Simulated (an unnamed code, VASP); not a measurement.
**CuO in VASP and in the unnamed code**

Contents of INCAR:

```
PREC = Accurate
ENCUT = 520
EDIFF = 1E-8
ISMEAR = -1
SIGMA = 0.08
LREAL = F
LASPH = T
NELM = 80
ALGO = Normal
ISIF = 2
LWAVE = F
LCHARG = F
GGA = PE
LEFG = T
NBANDS = 16
```

Contents of KPOINTS:

```
regular mesh
0
Gamma
  12 12 12
```

The input POSCAR:

```
CuO
1.0
    2.6772985118      0.0000000000      0.0000000000
    0.0000000000      2.6772985118      0.0000000000
    0.0000000000      0.0000000000      2.5577282366
Cu O
1 1
Direct
    0.0000000000      0.0000000000      0.0000000000
    0.5000000000      0.5000000000      0.5000000000
```

Input for the unnamed code:

```yaml
crystal:
  lattice:
    - [2.6772985118, 0.0, 0.0]
    - [0.0, 2.6772985118, 0.0]
    - [0.0, 0.0, 2.5577282366]
  atoms:
    - { symbol: Cu, position: [0.0, 0.0, 0.0] }
    - { symbol: O, position: [0.5, 0.5, 0.5] }
kpoints:
  mp_grid: { grid: [12, 12, 12] }
scf:
  occupations: { method: fermi_dirac, width: 0.08 }
hamiltonian:
  xc: pbe
  pseudopotentials: { kind: paw }
output:
  forces: true
  stress: true
  eigenvalues: true
  efg: { contact_densities: true }
```

Change from the starting cell: z stretched by -3 % at fixed volume, PAW files.

Alike in both runs: task electric field gradients; functional PBE; k mesh 12 × 12 × 12; occupations fermi-dirac, width 0.08 eV; no spin polarisation.

|  | VASP | unnamed code |
| --- | --- | --- |
| version | VASP 6.6.1 | unnamed code |
| potentials or method | VASP PAW PBE potentials, release 64 (Cu, O) | PAW with the unnamed code's default frozen-core files, scalar-relativistic |
| plane-wave cutoff (eV) | 520 | 420 |
| valence electrons in the cell | 17 | 25 |

|  | VASP | unnamed code | unnamed code less VASP |
| --- | --- | --- | --- |
| pressure (GPa) | 0.4 | 0.3 | -0.10 |
| traceless stress, the component that is largest in VASP (GPa) | 7.82 | 7.86 | +0.047 |
| size of Vzz on the site where it differs most (V/Å²) | 2.1 | 0.1 | -2.03 |

The functional is the same, so the differences come from potentials, cutoffs and numerics. VASP's potentials hold 17 valence electrons a cell and the unnamed code's 25, so a difference there can come from the potentials and not from the codes.

Run times:

|  | VASP | unnamed code |
| --- | --- | --- |
| wall time | not given | 3.6 s |
| run on | 1 core | 1 thread |
| processor | Intel Xeon 6975P-C (Granite Rapids) | Arm Neoverse V2 |
| launch command | `mpirun -np 1 vasp_std > vasp.out` | `dft run input.yaml --threads 1 --pin off --max-ram 2048MiB --backend cpu --events-out ev --progress --plain --runs-dir out` |

Each run was timed once on a host shared with other jobs, which can slow it. A run may also have computed things that aren't shown. The unnamed code was a development build. These times show the scale of the cost.
